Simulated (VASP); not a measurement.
# TiSe2 (P-3m1) in VASP: a series of runs

Aim: see how the results for TiSe2 move with the level of theory and the settings. Levels: BLYP, SVWN5. Tasks: single point.

All numbers are computed with VASP 6.6.1; they aren't measurements. Logs are shortened: lines on timing, memory, paths and dates and some standing lists are left out, and cuts for length are marked.

### 1 The cell of the first run

It takes space group P-3m1 (No. 164, trigonal). Conventional cell: a = 3.512 Å, b = 3.512 Å, c = 5.964 Å, α = 90.00°, β = 90.00°, γ = 120.00°. Se (site symmetry 3m) has 3 Ti at 2.54 Å within 3.3 Å. Ti (site symmetry -3m) has 6 Se at 2.54 Å within 3.3 Å.

### 2 Single point, BLYP

Input file INCAR:

```
PREC     = Accurate       # precision mode
ENCUT    = 500            # plane-wave cutoff, eV
EDIFF    = 1E-6           # SCF threshold, eV
ISMEAR   = -1             # smearing method
SIGMA    = 0.05           # smearing width, eV
LREAL    = F              # projectors in reciprocal space
LASPH    = T              # aspherical terms in the spheres
NELM     = 120            # most SCF steps
ALGO     = Normal         # electronic algorithm
ISIF     = 2              # what is computed and relaxed
LWAVE    = F              # write WAVECAR
LCHARG   = T              # write CHGCAR
GGA      = B5             # functional
ALDAX    = 1.0          
AGGAX    = 1.0          
AGGAC    = 1.0          
ALDAC    = 0.0          
LELF     = T              # ELF
LVHAR    = T            
NBANDS   = 19             # bands
GGA_COMPAT= F
```

Input file KPOINTS:

```
Automatic mesh
0
Gamma
  9 9 5
```

Input file POSCAR:

```
TiSe2
1.0
    3.5122677413      0.0000000000      0.0000000000
   -1.7561338707      3.0417130889      0.0000000000
    0.0000000000      0.0000000000      5.9637034838
Se Ti
2 1
Direct
    0.6666666667      0.3333333333      0.7448000000
    0.3333333333      0.6666666667      0.2552000000
    0.0000000000      0.0000000000      0.0000000000
```

Potentials or basis: VASP PAW PBE potentials, release 64 (Se, Ti_sv).

On the command line:

```bash
$ cat potpaw_PBE.64/Se/POTCAR potpaw_PBE.64/Ti_sv/POTCAR > POTCAR
$ mpirun -np 1 vasp_std > vasp.out
```

OUTCAR:

```text
PREC = Accurate
   ENCUT = 500
   EDIFF = 1E-6
   ISMEAR = -1
   LREAL = F
   LASPH = T
   NELM = 120
   ISIF = 2
   GGA = B5

 ion  position               nearest neighbor table
   1  0.667  0.333  0.745-   3 2.54   3 2.54   3 2.54
   2  0.333  0.667  0.255-   3 2.54   3 2.54   3 2.54
   3  0.000  0.000  0.000-   1 2.54   2 2.54   1 2.54   2 2.54   1 2.54   2 2.54

  LATTYP: Found a hexagonal cell.
 ALAT       =     3.5122677413
 C/A-ratio  =     1.6979638009

  Lattice vectors:

 A1 = (   3.5122677413,   0.0000000000,   0.0000000000)
 A2 = (  -1.7561338707,   3.0417130889,   0.0000000000)
 A3 = (   0.0000000000,   0.0000000000,   5.9637034838)

Analysis of symmetry for initial positions (statically):
=====================================================================
 Subroutine PRICEL returns:
 Original cell was already a primitive cell.

 Routine SETGRP: Setting up the symmetry group for a
 hexagonal supercell.

 Subroutine GETGRP returns: Found 12 space group operations
 (whereof 12 operations were pure point group operations)
 out of a pool of 24 trial point group operations.

The static configuration has the point symmetry D_3d.

Analysis of symmetry for dynamics (positions and initial velocities):
=====================================================================
 Subroutine PRICEL returns:
 Original cell was already a primitive cell.

 Routine SETGRP: Setting up the symmetry group for a
 hexagonal supercell.

 Subroutine GETGRP returns: Found 12 space group operations
 (whereof 12 operations were pure point group operations)
 out of a pool of 24 trial point group operations.

The dynamic configuration has the point symmetry D_3d.

 Subroutine INISYM returns: Found 12 space group operations
 (whereof 12 operations are pure point group operations),
 and found     1 'primitive' translations

----------------------------------------------------------------------------------------

                                     Primitive cell

  volume of cell :      63.7121

  direct lattice vectors                    reciprocal lattice vectors
     3.512267741  0.000000000  0.000000000     0.284716335  0.164381053  0.000000000
    -1.756133871  3.041713089  0.000000000     0.000000000  0.328762106  0.000000000
     0.000000000  0.000000000  5.963703484     0.000000000  0.000000000  0.167681040

  length of vectors
     3.512267741  3.512267741  5.963703484     0.328762106  0.328762106  0.167681040

  position of ions in fractional coordinates (direct lattice)
     0.666666667  0.333333333  0.744800000
     0.333333333  0.666666667  0.255200000
     0.000000000  0.000000000  0.000000000

  ion indices of the primitive-cell ions
   primitive index   ion index
                 1           1
                 2           2
                 3           3

----------------------------------------------------------------------------------------

 KPOINTS: Automatic mesh

Automatic generation of k-mesh.
 Grid dimensions read from file:
 generate k-points for:    9    9    5

 Generating k-lattice:

  Cartesian coordinates                     Fractional coordinates (reciprocal lattice)
     0.031635148  0.018264561  0.000000000     0.111111111  0.000000000  0.000000000
     0.000000000  0.036529123  0.000000000     0.000000000  0.111111111  0.000000000
     0.000000000  0.000000000  0.033536208     0.000000000  0.000000000  0.200000000

  Length of vectors
     0.036529123  0.036529123  0.033536208

  Shift w.r.t. Gamma in fractional coordinates (k-lattice)
     0.000000000  0.000000000  0.000000000

 Subroutine IBZKPT returns following result:
 ===========================================

 Found     50 irreducible k-points:

 Following reciprocal coordinates:
            Coordinates               Weight
  0.000000  0.000000  0.000000      1.000000
  0.111111 -0.000000  0.000000      6.000000
  0.222222  0.000000  0.000000      6.000000
  0.333333  0.000000  0.000000      6.000000
  0.444444  0.000000  0.000000      6.000000
  0.111111  0.111111  0.000000      6.000000
[... 16 lines left out ...]
  0.222222  0.111111  0.200000     12.000000
 -0.111111  0.333333  0.200000     12.000000
 [... further k-points ...]
   k-points           NKPTS =     50   k-points in BZ     NKDIM =     50   number of bands    NBANDS=     19
   number of dos      NEDOS =    301   number of ions     NIONS =      3
   total plane-waves  NPLWV =  37632
   dimension x,y,z NGX =    28 NGY =   28 NGZ =   48
   dimension x,y,z NGXF=    56 NGYF=   56 NGZF=   96
   ions per type =               2   1
   NGX,Y,Z   is equivalent  to a cutoff of  13.25, 13.25, 13.38 a.u.
   NGXF,Y,Z  is equivalent  to a cutoff of  26.51, 26.51, 26.76 a.u.
 SYSTEM =  unknown system
   PREC   = accura    normal or accurate (medium, high low for compatibility)
   ISTART =      0    job   : 0-new  1-cont  2-samecut
   ICHARG =      2    charge: 1-file 2-atom 10-const
   ISPIN  =      1    spin polarized calculation?
   LNONCOLLINEAR =      F non collinear calculations
   LSORBIT =      F    spin-orbit coupling
   LASPH  =      T    aspherical Exc in radial PAW
   ENCUT  =  500.0 eV  36.75 Ry    6.06 a.u.   6.40  6.40 10.87*2*pi/ulx,y,z
   NELM   =    120;   NELMIN=  2; NELMDL= -5     # of ELM steps
   EDIFF  = 0.1E-05   stopping-criterion for ELM
   LREAL  =      F    real-space projection
   EDIFFG = 0.1E-04   stopping-criterion for IOM
   NSW    =      0    number of steps for IOM
   IBRION =     -1    ionic relax: 0-MD 1-quasi-New 2-CG
   NFREE  =      0    steps in history (QN), initial steepest desc. (CG)
   ISIF   =      2    stress and relaxation
   ISYM   =      2    0-nonsym 1-usesym 2-fastsym
   POTIM  = 0.5000    time-step for ionic-motion
   TEBEG  =    0.0;   TEEND  =   0.0 temperature during run
   PSTRESS=    0.0 pullay stress
   NELECT =      24.0000    total number of electrons
   NUPDOWN=      -1.0000    fix difference up-down
   EMIN   =  10.00;   EMAX   =-10.00  energy-range for DOS
   EFERMI =   0.00;   METHOD = LEGACY
   ISMEAR =    -1;   SIGMA  =   0.05  broadening in eV -4-tet -1-fermi 0-gaus
   EFERMI_NEDOS =   21; number of points for ismear=-14 and -15
   IALGO  =     38    algorithm
   IMIX   =      4    mixing-type and parameters
     AMIX     =   0.40;   BMIX     =  1.00
     AMIX_MAG =   1.60;   BMIX_MAG =  1.00
  volume/ion in A,a.u.               =      21.24       143.32
  Fermi-wavevector in a.u.,A,eV,Ry     =   1.182328  2.234276 19.019575  1.397899
  Thomas-Fermi vector in A             =   2.318584
   LORBIT       =      0    0 simple, 1 ext, 2 COOP (PROOUT), +10 PAW based schemes
   GGA     = B5    functional components
   LHFCALC =     F    Hartree Fock is set to
   AEXX    =    0.0000 exact exchange contribution
   IVDW    =     0    specifies the selected vdW correction
   LEPSILON=     F    determine dielectric tensor
   LRPA    =     F    only Hartree local field effects (RPA)
 non-spin polarized calculation
  energy-cutoff  :      500.00
  volume of cell :       63.71
 maximum number of plane-waves:      1633
 NGX is ok and might be reduce to    28
   NGX = 13   NGY = 13   NGZ = 21

 number of electron      24.0000002 magnetization

 Free energy of the ion-electron system (eV)
  ---------------------------------------------------
  ext. energy  EPLUGINS =         0.00000000
  ---------------------------------------------------
  free energy    TOTEN  =       -16.05763256 eV

  energy without entropy =      -16.05129851  energy(sigma->0) =      -16.05446553

 E-fermi :   5.4189     XC(G=0):  -9.5008

 val. band max:        5.3937136653   @ k =   0.4444   0.0000   0.4000
 cond. band min:       5.4426900926   @ k =   0.0000   0.4444   0.2000
 fundamental gap:      0.0489764273
 Fermi energy:         5.4189218370

 k-point     1 :       0.0000    0.0000    0.0000
  band No.  band energies     occupation
      1     -51.9793      2.00000
      2     -28.3661      2.00000
      3     -28.3585      2.00000
      4     -28.3585      2.00000
      5      -8.6389      2.00000
      6      -7.1931      2.00000
[... 11 lines left out ...]
     18      11.3979      0.00000
     19      11.6488      0.00000

 k-point     2 :       0.1111   -0.0000    0.0000
  band No.  band energies     occupation
      1     -51.9783      2.00000
      2     -28.3698      2.00000
      3     -28.3635      2.00000
      4     -28.3611      2.00000
      5      -8.5050      2.00000
      6      -7.1502      2.00000
[... 11 lines left out ...]
     18      12.2235      0.00000
     19      12.3866      0.00000

 k-point     3 :       0.2222    0.0000    0.0000
  band No.  band energies     occupation
      1     -51.9758      2.00000
      2     -28.3982      2.00000
      3     -28.3675      2.00000
      4     -28.3572      2.00000
      5      -8.1339      2.00000
      6      -7.0423      2.00000
[... 11 lines left out ...]
     18      12.7900      0.00000
     19      13.3495      0.00000

 k-point     4 :       0.3333    0.0000    0.0000
  band No.  band energies     occupation
      1     -51.9730      2.00000
      2     -28.4303      2.00000
      3     -28.3747      2.00000
      4     -28.3500      2.00000
      5      -7.6266      2.00000
      6      -6.9332      2.00000
[... 407 lines left out ...]
     18      13.3253      0.00000
     19      13.5015      0.00000

 k-point    23 :       0.2222    0.1111    0.2000
  band No.  band energies     occupation
      1     -51.9739      2.00000
      2     -28.4164      2.00000
      3     -28.3759      2.00000
      4     -28.3523      2.00000
      5      -7.7266      2.00000
      6      -7.0717      2.00000
[... 11 lines left out ...]
     18      12.8406      0.00000
     19      13.8954      0.00000

 k-point    24 :      -0.1111    0.3333    0.2000
  band No.  band energies     occupation
      1     -51.9739      2.00000
      2     -28.4164      2.00000
      3     -28.3758      2.00000
      4     -28.3523      2.00000
      5      -7.7549      2.00000
      6      -7.0320      2.00000
[... 11 lines left out ...]
     18      12.7909      0.00000
     19      13.2175      0.00000

 [... further k-points ...]

------------------------ aborting loop because EDIFF is reached ----------------------------------------

  FORCE on cell =-STRESS in cart. coord.  units (eV):
  Direction    XX          YY          ZZ          XY          YZ          ZX
  --------------------------------------------------------------------------------------
  -------------------------------------------------------------------------------------
  Total        3.2825725      3.2825725      3.1790914     -0.0000000     -0.0000000      0.0000000
  in kB       82.5473243     82.5473243     79.9450715     -0.0000000     -0.0000000      0.0000000
  external PRESSURE =      81.6799067 kB  Pullay stress =       0.0000000 kB

 VOLUME and BASIS-vectors are now :
 -----------------------------------------------------------------------------
  energy-cutoff  :      500.00
  volume of cell :       63.71
      direct lattice vectors                 reciprocal lattice vectors
     3.512267741  0.000000000  0.000000000     0.284716335  0.164381053  0.000000000
    -1.756133871  3.041713089  0.000000000     0.000000000  0.328762106  0.000000000
     0.000000000  0.000000000  5.963703484     0.000000000  0.000000000  0.167681040

 POSITION                                       TOTAL-FORCE (eV/Angst)
 -----------------------------------------------------------------------------------
      1.75613      1.01390      4.44177        -0.000000     -0.000000     -0.426846
     -0.00000      2.02781      1.52194         0.000000      0.000000      0.426846
      0.00000      0.00000      0.00000        -0.000000      0.000000      0.000000
 -----------------------------------------------------------------------------------
    total drift:                                0.000000     -0.000000     -0.000000

  FREE ENERGIE OF THE ION-ELECTRON SYSTEM (eV)
  ---------------------------------------------------
  free  energy   TOTEN  =       -16.0576325569 eV

  energy  without entropy=      -16.0512985084  energy(sigma->0) =      -16.05446553
```

It took 52 s on 1 thread of AMD EPYC 9R45 (Zen 5), shared host; peak memory 0.18 GiB.

What came out:

| Quantity | Value |
| --- | --- |
| Free energy | -16.0576 eV |
| Pressure | 8.2 GPa |
| Largest force | 0.427 eV/Å |
| Band gap on the k mesh | zero (bands 12 and 13 overlap by 0.55 eV) |

Forces in eV/Å, atoms in the order of the input:
```
Se   0.000  0.000 -0.427
Se   0.000  0.000  0.427
Ti   0.000  0.000  0.000
```

Levels at points of the mesh, in eV from the Fermi level:
```tsv
k point	band 9	band 10	band 11	band 12	band 13	band 14	band 15	band 16
(0.00, 0.00, 0.00)	-2.39	0.17	0.42	0.42	0.46	0.46	0.64	3.31
```

Caveat: the cell stands under pressure; the PAW data sets were made with another functional, which shifts forces and pressure a little; this functional lacks dispersion, which binds the layers, so the pressure and a relaxed spacing across them are unreliable.

### 3 Single point, SVWN5

Input file INCAR:

```
PREC = Accurate
ENCUT = 500
EDIFF = 1E-6
ISMEAR = -1
SIGMA = 0.05
LREAL = F
LASPH = T
NELM = 120
ALGO = Normal
ISIF = 2
LWAVE = F
LCHARG = F
GGA = VW
NBANDS = 19
GGA_COMPAT = F
```

KPOINTS is that of step 2.

POSCAR is that of step 2.

Potentials or basis: VASP PAW PBE potentials, release 64 (Se, Ti_sv).

On the command line:

```bash
$ cat potpaw_PBE.64/Se/POTCAR potpaw_PBE.64/Ti_sv/POTCAR > POTCAR
$ mpirun -np 1 vasp_std > vasp.out
```

Wall time 31 s (1 thread of AMD EPYC 9R45 (Zen 5), shared host); peak memory 0.16 GiB.

It converged, with:

```yaml
Free_energy: -20.3293 eV
Pressure: -3.1 GPa
Largest_force: 0.057 eV/Å
Band_gap_on_the_k_mesh: zero (bands 12 and 13 overlap by 0.62 eV)
```

Forces in eV/Å, atoms in the order of the input:
```
Se   0.000  0.000  0.057
Se   0.000  0.000 -0.057
Ti   0.000  0.000  0.000
```

Stress tensor (GPa, compression positive):
```
-3.47  0.00  0.00
 0.00 -3.47  0.00
 0.00  0.00 -2.28
```

Levels at points of the mesh, in eV from the Fermi level:
| k point | band 8 | band 9 | band 10 | band 11 | band 12 | band 13 | band 14 | band 15 | band 16 | band 17 |
| --- | --- | --- | --- | --- | --- | --- | --- | --- | --- | --- |
| (0.00, 0.00, 0.00) | -2.30 | -2.30 | 0.28 | 0.46 | 0.46 | 0.57 | 0.57 | 0.64 | 3.46 | 3.46 |

Caveat: the cell stands under tension; the PAW data sets were made with another functional, which shifts forces and pressure a little.

### 4 Single point, SVWN5

This run uses another cell than the first one, of 21.67 Å³/atom.

Input file INCAR:

```
ALGO = Normal
EDIFF = 1E-6
ENCUT = 500
GGA = VW
GGA_COMPAT = F
ISIF = 2
ISMEAR = -1
LASPH = T
LCHARG = T
LELF = T
LREAL = F
LVHAR = T
LWAVE = F
NBANDS = 19
NELM = 120
PREC = Accurate
SIGMA = 0.05
```

Input file KPOINTS:

```
k-points
0
Gamma
  9 9 5
```

Input file POSCAR:

```
TiSe2
1.0
    3.5360000000      0.0000000000      0.0000000000
   -1.7680000000      3.0622658278      0.0000000000
    0.0000000000      0.0000000000      6.0040000000
Se Ti
2 1
Direct
    0.6666666667      0.3333333333      0.7448000000
    0.3333333333      0.6666666667      0.2552000000
    0.0000000000      0.0000000000      0.0000000000
```

On the command line:

```bash
$ cat potpaw_PBE.64/Se/POTCAR potpaw_PBE.64/Ti_sv/POTCAR > POTCAR
$ mpirun -np 1 vasp_std > vasp.out
```

Run time: 32 s. Hardware: 1 thread of AMD EPYC 9R45 (Zen 5), shared host; peak memory 0.16 GiB.

The run converged. Its results:

```
Free energy            : -20.2981 eV
Pressure               : -4.6 GPa
Largest force          : 0.256 eV/Å
Band gap on the k mesh : zero (bands 12 and 13 overlap by 0.59 eV)
```

Forces in eV/Å, atoms in the order of the input:
```
Se   0.000  0.000  0.256
Se   0.000  0.000 -0.256
Ti   0.000  0.000  0.000
```

Stress tensor (GPa, compression positive):
```
-5.02  0.00  0.00
 0.00 -5.02  0.00
 0.00  0.00 -3.89
```

Levels at points of the mesh, in eV from the Fermi level:
| k point | band 10 | band 11 | band 12 | band 13 | band 14 | band 15 |
| --- | --- | --- | --- | --- | --- | --- |
| (0.00, 0.00, 0.00) | 0.25 | 0.45 | 0.45 | 0.54 | 0.54 | 0.62 |

Caveat: the cell stands under tension; the PAW data sets were made with another functional, which shifts forces and pressure a little.

(Part 1 of 2 ends here.)
